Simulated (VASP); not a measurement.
Wanted: the native input for a VASP 6.6.1 run.

```yaml
Task: single point
Functional: PBEsol
Potentials_or_basis: VASP PAW PBE potentials, release 64 (W_sv)
Cutoff: 520 eV
k_mesh: 20 × 20 × 20
Occupations: gaussian, width 0.15 eV
Spin: no spin polarisation
Dipole_correction: no
Further_INCAR_settings: ALGO = Fast; EDIFF = 1e-07; NBANDS = 13
```

The structure of W lies in POSCAR:

```
W
1.0
    0.0000000000      2.0909000000      2.0909000000
    2.0909000000      0.0000000000      2.0909000000
    2.0909000000      2.0909000000      0.0000000000
W
1
Direct
    0.0000000000      0.0000000000      0.0000000000
```

This isn't the form of W at room conditions, which is bcc.

This cell differs from its parent crystal: strain +0.030 along x and y, +0.030 along z.

The input as run:

INCAR

```
ALGO = Fast
EDIFF = 1E-7
ENCUT = 520
GGA = PS
ISIF = 2
ISMEAR = 0
LASPH = True
LCHARG = False
LREAL = False
LWAVE = False
NBANDS = 13
NELM = 60
PREC = Accurate
SIGMA = 0.15
```

KPOINTS

```
k-points
0
Gamma
  20 20 20
```

Potentials or basis: VASP PAW PBE potentials, release 64 (W_sv).

Launch:

```console
$ cat potpaw_PBE.64/W_sv/POTCAR > POTCAR
$ mpirun -np 1 vasp_std > vasp.out
```

Results of the run:

```yaml
Pressure: -30.5 GPa
Band_gap_on_the_k_mesh: zero (bands 7 and 8 overlap by 3.00 eV)
```

Caveat: the cell differs from its parent crystal (strain +0.030 along x and y, +0.030 along z); the cell stands under tension; the PAW data sets were made with another functional, which shifts forces and pressure a little; spin-orbit coupling is left out, which moves the levels of the heavy elements.

Run time: 45 s on 1 thread of Intel(R) Xeon(R) Platinum 8259CL CPU @ 2.50GHz (Skylake/Cascade Lake), on a shared host, peak memory 0.18 GiB.
